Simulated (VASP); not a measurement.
Here is a VASP 6.6.1 calculation.

The input INCAR:

```
PREC = Accurate
ENCUT = 400
EDIFF = 1E-6
ISMEAR = -1
SIGMA = 0.05
LREAL = F
LASPH = T
NELM = 120
ALGO = Normal
ISIF = 2
LWAVE = F
LCHARG = T
GGA = PS
LELF = T
LVHAR = T
NBANDS = 26
GGA_COMPAT = F
```

The input KPOINTS:

```
Automatic mesh
0
Gamma
  6 6 4
```

The input POSCAR:

```
HgTe
1.0
    3.2551030000      3.2551030000      0.0000000000
   -3.2551030000      3.2551030000      0.0000000000
    0.0000000000      0.0000000000      6.5102060000
Hg Te
2 2
Direct
    0.0000000000      0.0000000000      0.0000000000
    0.5000000000      0.5000000000      0.5000000000
    0.5000000000      0.0000000000      0.2500000000
    0.0000000000      0.5000000000      0.7500000000
```

Potentials or basis: VASP PAW PBE potentials, release 64 (Hg, Te).

Launch:

```console
$ cat potpaw_PBE.64/Hg/POTCAR potpaw_PBE.64/Te/POTCAR > POTCAR
$ mpirun -np 1 vasp_std > vasp.out
```

Task: Predict the band gap on the k mesh.

Result: Zero (filled and empty bands touch).

Task: Predict the pressure.

Result: 0.1 GPa.

Caveat: semilocal functionals underestimate gaps, and a narrow one can read as zero; the PAW data sets were made with another functional, which shifts forces and pressure a little; spin-orbit coupling is left out, which moves the levels of the heavy elements.

Time and hardware: the PBEsol single point behind this (4 atoms in its input) took 61 s of wall time on one MPI rank of Intel Xeon (Emerald Rapids). The host was shared, so the time is rough.
